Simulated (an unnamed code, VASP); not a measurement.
# KCl in VASP and in the unnamed code

Contents of INCAR:

```
  ALGO = Normal
  EDIFF = 1E-6
  ENCUT = 500
  GGA = PE
  GGA_COMPAT = F
  ISIF = 2
  ISMEAR = 0
  LASPH = T
  LCHARG = F
  LREAL = F
  LWAVE = F
  NBANDS = 15
  NELM = 120
  PREC = Accurate
  SIGMA = 0.1
```

File KPOINTS:

```
k-points
0
Gamma
  6 6 6
```

The input POSCAR:

```
KCl
1.0
    0.0000000000      3.2944866229      3.2944866229
    3.2944866229      0.0000000000      3.2944866229
    3.2944866229      3.2944866229      0.0000000000
K Cl
1 1
Direct
    0.0000000000      0.0000000000      0.0000000000
    0.5000000000      0.5000000000      0.5000000000
```

Input for the unnamed code:

```yaml
crystal:
  lattice:
    - [0.0, 3.2944866229, 3.2944866229]
    - [3.2944866229, 0.0, 3.2944866229]
    - [3.2944866229, 3.2944866229, 0.0]
  atoms:
    - { symbol: K, position: [0.0, 0.0, 0.0] }
    - { symbol: Cl, position: [0.5, 0.5, 0.5] }
basis:
  ecutwfc: 420
kpoints:
  mp_grid: { grid: [6, 6, 6] }
hamiltonian:
  xc: pbe
scf:
  occupations: { method: gaussian, width: 0.1 }
output:
  forces: true
  stress: true
  eigenvalues: true
```

Alike in both runs: task single point; functional PBE; k mesh 6 × 6 × 6; occupations gaussian, width 0.1 eV; no spin polarisation.

|  | VASP | unnamed code |
| --- | --- | --- |
| version | VASP 6.6.1 | unnamed code |
| potentials or method | VASP PAW PBE potentials, release 64 (K_sv, Cl), cutoff 500 eV | scalar-relativistic, plane waves, PAW |
| valence electrons in the cell | 16 | 16 |

The unnamed code gave:

```
gap on the k mesh at the Fermi level (eV) : 4.75
least direct gap on the mesh (eV)         : 4.75
pressure (GPa)                            : -1.2
```

**Question.** What did VASP give for the same quantities?

**Answer.** gap on the k mesh at the Fermi level (eV): 4.74; least direct gap on the mesh (eV): 4.74; pressure (GPa): -1.2.

The functional is the same, so the differences come from potentials, cutoffs and numerics.

Time and hardware:

- unnamed code: 1.1 s of wall time on 1 thread of an AMD EPYC 7R43 (Zen 3), started by `dft run input.yaml --threads 1 --pin off --max-ram 2560MiB --backend cpu --events-out ev --progress --plain --runs-dir out`.

Each run was timed once on a host shared with other jobs, which can slow it. A run may also have computed things that aren't shown. The unnamed code was a development build. These times show the scale of the cost.
